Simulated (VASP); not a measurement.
# ZrBr2Cl (P6/mmm) in VASP: single point with PBE

Aim: the single point of ZrBr2Cl with PBE.

Program: VASP 6.6.1. These are calculated values, not measurements. Logs are shortened: lines on timing, memory, paths and dates and some standing lists are left out, and cuts for length are marked.

## 1. The cell of the first run

The structure is hexagonal, space group P6/mmm (No. 191). The conventional cell has a = 3.628 Å, b = 3.628 Å, c = 12.532 Å, α = 90.00°, β = 90.00°, γ = 120.00°. Zr (site symmetry 6/mmm) has 2 Br at 2.46 Å within 3.2 Å. Br (site symmetry 6mm) has 1 Zr at 2.46 Å within 3.2 Å. Cl (site symmetry 6/mmm) has 6 Cl at 3.63 Å and 2 Br at 3.81 Å within 4.8 Å.

## 2. Single point, PBE

Input file POSCAR:

```
ZrBr2Cl
1.0
    3.6276177840      0.0000000000      0.0000000000
   -1.8138088920      3.1416091562      0.0000000000
    0.0000000000      0.0000000000     12.5323243365
Zr Br Cl
1 2 1
Direct
    0.0000000000      0.0000000000      0.0000000000
    0.0000000000      0.0000000000      0.8036292622
    0.0000000000      0.0000000000      0.1963707378
    0.0000000000      0.0000000000      0.5000000000
```

Input file INCAR.step1:

```
SYSTEM = ZrBr2Cl
ALGO = Normal ; EDIFF = 1E-6
ENCUT = 520 ; GGA = PE
ISIF = 2 ; ISMEAR = 0
LASPH = .TRUE. ; LCHARG = .TRUE.
LMAXMIX = 4 ; LREAL = .FALSE.
LWAVE = .FALSE. ; NBANDS = 24
NELM = 100 ; PREC = Accurate
SIGMA = 0.1
```

Input file KPOINTS.step1:

```
k-points
0
G
  15 15 4
  0 0 0
```

Input file INCAR.step2:

```
SYSTEM = ZrBr2Cl
ALGO = Normal ; EDIFF = 1E-6
ENCUT = 520 ; GGA = PE
ICHARG = 11 ; ISIF = 2
ISMEAR = -5 ; LASPH = .TRUE.
LCHARG = .FALSE. ; LMAXMIX = 4
LORBIT = 11 ; LREAL = .FALSE.
LWAVE = .FALSE. ; NBANDS = 24
NEDOS = 1001 ; NELM = 100
PREC = Accurate ; SIGMA = 0.1
```

Input file KPOINTS.step2:

```
k-points
0
G
  23 23 6
  0 0 0
```

Potentials or basis: VASP PAW PBE potentials, release 64 (Zr_sv, Br, Cl).

The run is started by

```console
$ cat potpaw_PBE.64/Zr_sv/POTCAR potpaw_PBE.64/Br/POTCAR potpaw_PBE.64/Cl/POTCAR > POTCAR
$ cp INCAR.step1 INCAR
$ cp KPOINTS.step1 KPOINTS
$ mpirun -np 1 vasp_std > vasp.out
$ cp INCAR.step2 INCAR
$ cp KPOINTS.step2 KPOINTS
$ mpirun -np 1 vasp_std > vasp.out
```

OUTCAR:

```text
SYSTEM = ZrBr2Cl
   EDIFF = 1E-6
   ENCUT = 520
   GGA = PE
   ICHARG = 11
   ISIF = 2
   ISMEAR = -5
   LASPH = .TRUE.
   LORBIT = 11
   LREAL = .FALSE.
   NELM = 100
   PREC = Accurate

 ion  position               nearest neighbor table
   1  0.000  0.000  0.000-   2 2.46   3 2.46
   2  0.000  0.000  0.804-   1 2.46
   3  0.000  0.000  0.196-   1 2.46
   4  0.000  0.000  0.500-

  LATTYP: Found a hexagonal cell.
 ALAT       =     3.6276177840
 C/A-ratio  =     3.4546981195

  Lattice vectors:

 A1 = (   3.6276177840,   0.0000000000,   0.0000000000)
 A2 = (  -1.8138088920,   3.1416091562,   0.0000000000)
 A3 = (   0.0000000000,   0.0000000000,  12.5323243365)

Analysis of symmetry for initial positions (statically):
=====================================================================
 Subroutine PRICEL returns:
 Original cell was already a primitive cell.

 Routine SETGRP: Setting up the symmetry group for a
 hexagonal supercell.

 Subroutine GETGRP returns: Found 24 space group operations
 (whereof 24 operations were pure point group operations)
 out of a pool of 24 trial point group operations.

The static configuration has the point symmetry D_6h.

Analysis of symmetry for dynamics (positions and initial velocities):
=====================================================================
 Subroutine PRICEL returns:
 Original cell was already a primitive cell.

 Routine SETGRP: Setting up the symmetry group for a
 hexagonal supercell.

 Subroutine GETGRP returns: Found 24 space group operations
 (whereof 24 operations were pure point group operations)
 out of a pool of 24 trial point group operations.

The dynamic configuration has the point symmetry D_6h.

 Subroutine INISYM returns: Found 24 space group operations
 (whereof 24 operations are pure point group operations),
 and found     1 'primitive' translations

----------------------------------------------------------------------------------------

                                     Primitive cell

  volume of cell :     142.8254

  direct lattice vectors                    reciprocal lattice vectors
     3.627617784  0.000000000  0.000000000     0.275663000  0.159154107  0.000000000
    -1.813808892  3.141609156  0.000000000     0.000000000  0.318308214  0.000000000
     0.000000000  0.000000000 12.532324337     0.000000000  0.000000000  0.079793658

  length of vectors
     3.627617784  3.627617784 12.532324337     0.318308214  0.318308214  0.079793658
[... 90 lines left out ...]
   NSW    =      0    number of steps for IOM
   IBRION =     -1    ionic relax: 0-MD 1-quasi-New 2-CG
   NFREE  =      0    steps in history (QN), initial steepest desc. (CG)
   ISIF   =      2    stress and relaxation
   ISYM   =      2    0-nonsym 1-usesym 2-fastsym
   POTIM  = 0.5000    time-step for ionic-motion
   TEBEG  =    0.0;   TEEND  =   0.0 temperature during run
   PSTRESS=    0.0 pullay stress
   NELECT =      33.0000    total number of electrons
   NUPDOWN=      -1.0000    fix difference up-down
   EMIN   =  10.00;   EMAX   =-10.00  energy-range for DOS
   EFERMI =   0.00;   METHOD = LEGACY
   ISMEAR =    -5;   SIGMA  =   0.10  broadening in eV -4-tet -1-fermi 0-gaus
   EFERMI_NEDOS =   21; number of points for ismear=-14 and -15
   IALGO  =     38    algorithm
   IMIX   =      4    mixing-type and parameters
     AMIX     =   0.40;   BMIX     =  1.00
     AMIX_MAG =   1.60;   BMIX_MAG =  1.00
  volume/ion in A,a.u.               =      35.71       240.96
  Fermi-wavevector in a.u.,A,eV,Ry     =   1.004564  1.898351 13.730310  1.009149
  Thomas-Fermi vector in A             =   2.137188
   LORBIT       =     11    0 simple, 1 ext, 2 COOP (PROOUT), +10 PAW based schemes
   GGA     = PE    functional components
   LHFCALC =     F    Hartree Fock is set to
   AEXX    =    0.0000 exact exchange contribution
   IVDW    =     0    specifies the selected vdW correction
   LEPSILON=     F    determine dielectric tensor
   LRPA    =     F    only Hartree local field effects (RPA)
 non-spin polarized calculation
 Fermi weights with tetrahedron method with Bloechl corrections
  energy-cutoff  :      520.00
  volume of cell :      142.83
 maximum number of plane-waves:      3868
 NGX is ok and might be reduce to    28

 number of electron      32.9999997 magnetization

 Free energy of the ion-electron system (eV)
  ---------------------------------------------------
  ext. energy  EPLUGINS =         0.00000000
  ---------------------------------------------------
  free energy    TOTEN  =       -14.35615731 eV

  energy without entropy =      -14.35615731  energy(sigma->0) =      -14.35615731

 E-fermi :   0.0698     XC(G=0):  -7.7277

 val. band max:        0.0677266602   @ k =   0.1304   0.0000   0.0000
 cond. band min:       0.0958991474   @ k =   0.3478   0.0000   0.5000
 fundamental gap:      0.0281724871
 Fermi energy:         0.0697902037

 k-point     1 :       0.0000    0.0000    0.0000
  band No.  band energies     occupation
      1     -49.4138      2.00000
      2     -27.3863      2.00000
      3     -27.3527      2.00000
      4     -27.3527      2.00000
      5     -14.4595      2.00000
      6     -14.1200      2.00000
[... 637 lines left out ...]
     23       6.3125      0.00000
     24       8.3113      0.00000

 [... further k-points ...]
[... 5 lines left out ...]
  --------------------------------------------------------------------------------------
  -------------------------------------------------------------------------------------
  Total       -0.2041608     -0.2041608      0.0979856      0.0000000      0.0000000      0.0000000
  in kB       -2.2902221     -2.2902221      1.0991770      0.0000000      0.0000000      0.0000000
  external PRESSURE =      -1.1604224 kB  Pullay stress =       0.0000000 kB

 VOLUME and BASIS-vectors are now :
 -----------------------------------------------------------------------------
  energy-cutoff  :      520.00
  volume of cell :      142.83
      direct lattice vectors                 reciprocal lattice vectors
     3.627617784  0.000000000  0.000000000     0.275663000  0.159154107  0.000000000
    -1.813808892  3.141609156  0.000000000     0.000000000  0.318308214  0.000000000
     0.000000000  0.000000000 12.532324337     0.000000000  0.000000000  0.079793658

 POSITION                                       TOTAL-FORCE (eV/Angst)
 -----------------------------------------------------------------------------------
      0.00000      0.00000      0.00000        -0.000000      0.000000      0.000000
      0.00000      0.00000     10.07134         0.000000     -0.000000     -0.010224
      0.00000      0.00000      2.46098         0.000000      0.000000      0.010224
      0.00000      0.00000      6.26616        -0.000000      0.000000      0.000000
 -----------------------------------------------------------------------------------
    total drift:                               -0.000000     -0.000000     -0.000000

  FREE ENERGIE OF THE ION-ELECTRON SYSTEM (eV)
  ---------------------------------------------------
  free  energy   TOTEN  =       -14.3561573052 eV

  energy  without entropy=      -14.3561573052  energy(sigma->0) =      -14.35615731

 total charge

# of ion       s       p       d       tot
------------------------------------------
    1        2.205   5.971   1.489   9.665
    2        1.626   3.223   0.021   4.870
    3        1.626   3.223   0.021   4.870
    4        1.623   3.289   0.000   4.912
--------------------------------------------------
tot          7.081  15.706   1.531  24.317
```

OUTCAR.step1:

```text
SYSTEM = ZrBr2Cl
   EDIFF = 1E-6
   ENCUT = 520
   GGA = PE
   ISIF = 2
   ISMEAR = 0
   LASPH = .TRUE.
   LREAL = .FALSE.
[... 877 lines left out ...]
      0.00000      0.00000     10.07134         0.000000     -0.000000     -0.010552
      0.00000      0.00000      2.46098         0.000000      0.000000      0.010552
      0.00000      0.00000      6.26616        -0.000000      0.000000      0.000000
 -----------------------------------------------------------------------------------
    total drift:                               -0.000000     -0.000000      0.000000

  FREE ENERGIE OF THE ION-ELECTRON SYSTEM (eV)
  ---------------------------------------------------
  free  energy   TOTEN  =       -14.3688375845 eV

  energy  without entropy=      -14.3481181893  energy(sigma->0) =      -14.35847789
```

OSZICAR.step1:

```text
N       E                     dE             d eps       ncg     rms          rms(c)
DAV:   1     0.255034796445E+03    0.25503E+03   -0.14338E+04  3904   0.117E+03
DAV:   2     0.145098389865E+01   -0.25358E+03   -0.24283E+03  5208   0.264E+02
DAV:   3    -0.173208657463E+02   -0.18772E+02   -0.18585E+02  5720   0.703E+01
DAV:   4    -0.180722804091E+02   -0.75141E+00   -0.75036E+00  6160   0.114E+01
DAV:   5    -0.180804743526E+02   -0.81939E-02   -0.81914E-02  5424   0.119E+00    0.117E+01
DAV:   6    -0.187476278020E+02   -0.66715E+00   -0.48157E+00  5608   0.161E+01    0.156E+01
DAV:   7    -0.157762526388E+02    0.29714E+01   -0.24011E+01  5048   0.111E+01    0.603E+00
DAV:   8    -0.144759034502E+02    0.13003E+01   -0.46426E-01  5112   0.496E+00    0.231E+00
DAV:   9    -0.143978804606E+02    0.78023E-01   -0.17099E-01  5200   0.230E+00    0.143E+00
DAV:  10    -0.144175344322E+02   -0.19654E-01   -0.10141E-01  4840   0.137E+00    0.144E+00
DAV:  11    -0.143686823761E+02    0.48852E-01   -0.14294E-02  5048   0.763E-01    0.225E-01
DAV:  12    -0.143691632585E+02   -0.48088E-03   -0.22055E-03  4936   0.240E-01    0.153E-01
DAV:  13    -0.143689621117E+02    0.20115E-03   -0.39565E-04  5264   0.127E-01    0.548E-02
DAV:  14    -0.143688615306E+02    0.10058E-03   -0.75135E-05  5144   0.380E-02    0.196E-02
DAV:  15    -0.143688453564E+02    0.16174E-04   -0.32242E-05  5128   0.295E-02    0.199E-02
DAV:  16    -0.143688405247E+02    0.48317E-05   -0.76982E-06  4888   0.173E-02    0.113E-02
DAV:  17    -0.143688378650E+02    0.26597E-05   -0.31855E-06  5048   0.999E-03    0.491E-03
DAV:  18    -0.143688375845E+02    0.28050E-06   -0.59282E-07  3664   0.400E-03
   1 F= -.14368838E+02 E0= -.14358478E+02  d E =-.207194E-01
```

It took 7.3 min on 1 thread of Intel Xeon 6975P-C (Granite Rapids), shared host; peak memory 0.81 GiB.

What came out:

```yaml
Valence_electrons_inside_the_program's_atomic_spheres: Zr 9.66; Br 4.87; Cl 4.91
```

Levels at points of the mesh, in eV from the Fermi level:
| k point | band 13 | band 14 | band 15 | band 16 | band 17 | band 18 | band 19 | band 20 | band 21 | band 22 |
| --- | --- | --- | --- | --- | --- | --- | --- | --- | --- | --- |
| (0.00, 0.00, 0.00) | -0.60 | -0.37 | -0.37 | 0.34 | 0.34 | 0.86 | 0.86 | 3.10 | 3.10 | 5.26 |
| (0.00, 0.00, 0.50) | -0.69 | -0.36 | -0.36 | 0.34 | 0.34 | 0.86 | 0.86 | 3.10 | 3.10 | 5.15 |

Caveat: this functional lacks dispersion, which binds layers or chains, so the pressure and a relaxed spacing across them are unreliable; an odd number of electrons without spin polarisation forces a metal; a magnetic or distorted state may lie lower.
